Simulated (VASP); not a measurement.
# CuO (P-1) in VASP: notebook, part 2 of 2

VASP 6.6.1.

**4. Single point, r2SCAN**

This run uses another cell than the first one, of 11.16 Å³/atom.

Contents of POSCAR:

```
CuO
1.0
    2.9173934799      0.0000000000      0.0000000000
    0.0395869322      2.9171690810      0.0000000000
    0.0177256152      0.0174718334      5.2444567372
Cu O
2 2
Direct
    0.0000000000      0.5000000000      0.0000000000
    0.5000000000      0.0000000000      0.5000000000
    0.9984239700      0.0016717800      0.7498871000
    0.0015760300      0.9983282200      0.2501129000
```

Contents of INCAR.step1:

```
SYSTEM = CuO
PREC = Accurate
ENCUT = 520
ISMEAR = -1
SIGMA = 0.05
LREAL = .False.
LASPH = .True.
NELM = 60
NBANDS = 25
GGA = PE
ALGO = Normal
EDIFF = 1E-4
LWAVE = .True.
LCHARG = .False.
```

Contents of INCAR.step2:

```
SYSTEM = CuO
PREC = Accurate
ENCUT = 520
EDIFF = 1E-6
ISMEAR = -1
SIGMA = 0.05
LREAL = .False.
LASPH = .True.
NELM = 60
ALGO = Normal
ISIF = 2
LWAVE = .False.
LCHARG = .False.
METAGGA = R2SCAN
LMIXTAU = .True.
NBANDS = 25
ISTART = 1
```

Contents of KPOINTS:

```
Automatic mesh
0
Gamma
  9 9 5
  0 0 0
```

Potentials or basis: VASP PAW PBE potentials, release 64 (Cu, O).

The run is started by

```console
$ cat potpaw_PBE.64/Cu/POTCAR potpaw_PBE.64/O/POTCAR > POTCAR
$ cp INCAR.step1 INCAR
$ mpirun -np 1 vasp_std > vasp.out
$ cp INCAR.step2 INCAR
$ mpirun -np 1 vasp_std > vasp.out
```

OUTCAR:

```text
SYSTEM = CuO
   PREC = Accurate
   ENCUT = 520
   EDIFF = 1E-6
   ISMEAR = -1
   LREAL = .False.
   LASPH = .True.
   NELM = 60
   ISIF = 2
   METAGGA = R2SCAN
   ISTART = 1

 ion  position               nearest neighbor table
   1  0.000  0.500  0.000-   3 1.96   4 1.96   3 1.96   4 1.96
   2  0.500  0.000  0.500-   3 1.96   4 1.96   4 1.96   3 1.96
   3  0.998  0.002  0.750-   2 1.96   2 1.96   1 1.96   1 1.96
   4  0.002  0.998  0.250-   2 1.96   2 1.96   1 1.96   1 1.96

  LATTYP: Found a base centered monoclinic cell.
 ALAT       =    11.2632083338
 B/A-ratio  =     0.3638182808
 C/A-ratio  =     0.4656324948
 COS(beta)  =    -0.9295148209

  Lattice vectors:

 A1 = (   2.8996678647,  -0.0174718334,  -5.2444567372)
 A2 = (   0.0218613170,   2.8996972476,  -5.2444567372)
 A3 = (   0.0177256152,   0.0174718334,   5.2444567372)

Analysis of symmetry for initial positions (statically):
=====================================================================
 Subroutine PRICEL returns:
 Original cell was already a primitive cell.

[... 172 lines left out ...]

 E-fermi :   4.5582     XC(G=0): -11.9651

 val. band max:        4.5555933091   @ k =   0.4444   0.4444   0.4000
 cond. band min:       4.5712421678   @ k =  -0.1111   0.2222  -0.0000
 fundamental gap:      0.0156488587
 Fermi energy:         4.5581893707

 k-point     1 :       0.0000    0.0000    0.0000
  band No.  band energies     occupation
      1     -16.2306      2.00000
      2     -15.0648      2.00000
      3      -3.6299      2.00000
      4      -0.9010      2.00000
      5      -0.8747      2.00000
      6       0.7825      2.00000
[... 661 lines left out ...]
     24      17.2031      0.00000
     25      20.6961      0.00000

 [... further k-points ...]

------------------------ aborting loop because EDIFF is reached ----------------------------------------

  FORCE on cell =-STRESS in cart. coord.  units (eV):
  Direction    XX          YY          ZZ          XY          YZ          ZX
  --------------------------------------------------------------------------------------
  -------------------------------------------------------------------------------------
  Total       -1.2353367     -1.2441176     -2.5459845     -0.0245080     -0.0046683     -0.0076837
  in kB      -44.3444023    -44.6596067    -91.3922175     -0.8797539     -0.1675746     -0.2758203
  external PRESSURE =     -60.1320755 kB  Pullay stress =       0.0000000 kB

 VOLUME and BASIS-vectors are now :
 -----------------------------------------------------------------------------
  energy-cutoff  :      520.00
  volume of cell :       44.63
      direct lattice vectors                 reciprocal lattice vectors
     2.917393480  0.000000000  0.000000000     0.342771727 -0.004651524 -0.001143030
     0.039586932  2.917169081  0.000000000     0.000000000  0.342798094 -0.001142027
     0.017725615  0.017471833  5.244456737     0.000000000  0.000000000  0.190677519

 POSITION                                       TOTAL-FORCE (eV/Angst)
 -----------------------------------------------------------------------------------
      0.01979      1.45858      0.00000        -0.000000      0.000000      0.000000
      1.46756      0.00874      2.62223        -0.000000      0.000000      0.000000
      2.92615      0.01798      3.93275         0.005664     -0.007031      0.008503
      0.04855      2.91666      1.31171        -0.005664      0.007031     -0.008503
 -----------------------------------------------------------------------------------
    total drift:                                0.000000     -0.000000     -0.000000

  FREE ENERGIE OF THE ION-ELECTRON SYSTEM (eV)
  ---------------------------------------------------
  free  energy   TOTEN  =       -36.4462671277 eV

  energy  without entropy=      -36.4266542416  energy(sigma->0) =      -36.43646068
```

Wall time 4.5 min (1 thread of Intel Xeon 6975P-C (Granite Rapids), shared host); peak memory 0.31 GiB.

Results:

```
Free energy            : -36.4463 eV
Pressure               : -6.0 GPa
Largest force          : 0.012 eV/Å
Band gap on the k mesh : zero (bands 17 and 18 overlap by 0.91 eV)
```

Forces in eV/Å, atoms in the order of the input:
```
Cu   0.000  0.000  0.000
Cu   0.000  0.000  0.000
O    0.006 -0.007  0.009
O   -0.006  0.007 -0.009
```

Caveat: the cell stands under tension; the PAW data sets were made with another functional, which shifts forces and pressure a little; semilocal functionals often make such compounds metallic where correlation or magnetic order opens a gap, which also shifts bond lengths. With open d or f shells a metallic result of r2SCAN can be an artefact of self-interaction; +U or a hybrid may open a gap.

**5. Single point, r2SCAN**

This run uses another cell than the first one, of 11.37 Å³/atom.

Contents of POSCAR:

```
CuO
1.0
    2.9359761050      0.0000000000      0.0000000000
    0.0398390851      2.9357502767      0.0000000000
    0.0178385202      0.0175831220      5.2778618209
Cu O
2 2
Direct
    0.0000000000      0.5000000000      0.0000000000
    0.5000000000      0.0000000000      0.5000000000
    0.9984239700      0.0016717800      0.7498871000
    0.0015760300      0.9983282200      0.2501129000
```

Edit INCAR.step1 of step 4 so:

```diff
@@ -7,3 +7,3 @@
 LASPH = .True.
-NELM = 60
+NELM = 100
 NBANDS = 25
```

Contents of INCAR.step2:

```
SYSTEM = CuO
PREC = Accurate
ENCUT = 520
EDIFF = 1E-6
ISMEAR = -1
SIGMA = 0.05
LREAL = .False.
LASPH = .True.
NELM = 100
ALGO = Normal
ISIF = 2
LWAVE = .False.
LCHARG = .True.
METAGGA = R2SCAN
LMIXTAU = .True.
LELF = .True.
LVHAR = .True.
NBANDS = 25
ISTART = 1
```

KPOINTS is that of step 4.

The run is started by

```console
$ cat potpaw_PBE.64/Cu/POTCAR potpaw_PBE.64/O/POTCAR > POTCAR
$ cp INCAR.step1 INCAR
$ mpirun -np 1 vasp_std > vasp.out
$ cp INCAR.step2 INCAR
$ mpirun -np 1 vasp_std > vasp.out
```

Wall time 4.5 min (1 thread of Intel Xeon 6975P-C (Granite Rapids), shared host); peak memory 0.31 GiB.

Results (log left out):

```
Free energy            : -36.4081 eV
Pressure               : -8.6 GPa
Largest force          : 0.014 eV/Å
Band gap on the k mesh : zero (bands 17 and 18 overlap by 0.89 eV)
```

Forces on the atoms (eV/Å):
```
Cu   0.000  0.000  0.000
Cu   0.000  0.000  0.000
O    0.007 -0.008  0.009
O   -0.007  0.008 -0.009
```

Stress tensor (GPa, compression positive):
```
 -6.72  -0.12  -0.04
 -0.12  -6.73  -0.03
 -0.04  -0.03 -12.46
```

Levels at points of the mesh, in eV from the Fermi level:
| k point | band 15 | band 16 | band 17 | band 18 | band 19 | band 20 |
| --- | --- | --- | --- | --- | --- | --- |
| (0.00, 0.00, 0.00) | -2.36 | -2.11 | 0.64 | 0.67 | 1.64 | 6.61 |

Caveat: the stress differs along the axes, from -12 to -7 GPa; the PAW data sets were made with another functional, which shifts forces and pressure a little; semilocal functionals often make such compounds metallic where correlation or magnetic order opens a gap, which also shifts bond lengths.

**6. Overview**

| level | potentials or basis | cell | k mesh | cutoff (eV) | gap on the mesh (eV) | pressure (GPa) | largest force (eV/Å) |
| --- | --- | --- | --- | --- | --- | --- | --- |
| PBEsol | VASP PAW PBE potentials, release 64 (Cu_sv_GW, O_h) | a = 2.880, b = 2.880, c = 5.176 Å, angles 89.8, 89.8, 89.2°, 4 atoms | 8 × 8 × 6 | 1340 | none | -1.8 | 0.02 |
| r2SCAN | VASP PAW PBE potentials, release 64 (Cu, O) | a = 2.899, b = 2.899, c = 5.211 Å, angles 89.8, 89.8, 89.2°, 4 atoms | 9 × 9 × 5 | 520 | none | -3.0 | 0.01 |
| r2SCAN | VASP PAW PBE potentials, release 64 (Cu, O) | a = 2.917, b = 2.917, c = 5.245 Å, angles 89.8, 89.8, 89.2°, 4 atoms | 9 × 9 × 5 | 520 | none | -6.0 | 0.01 |
| r2SCAN | VASP PAW PBE potentials, release 64 (Cu, O) | a = 2.936, b = 2.936, c = 5.278 Å, angles 89.8, 89.8, 89.2°, 4 atoms | 9 × 9 × 5 | 520 | none | -8.6 | 0.01 |

Alike in all rows: task single point; no spin polarisation; smearing fermi-dirac 0.05 eV.

Caveats: the PAW data sets were made with another functional, which shifts forces and pressure a little; semilocal functionals often make such compounds metallic where correlation or magnetic order opens a gap, which also shifts bond lengths; the cell stands under tension (at least some runs); the stress differs along the axes, from -12 to -7 GPa (at least some runs).

Absolute energies hang on the potentials; compare differences alone.

The gap in the log of VASP goes by the Fermi energy; the results here count the filled bands.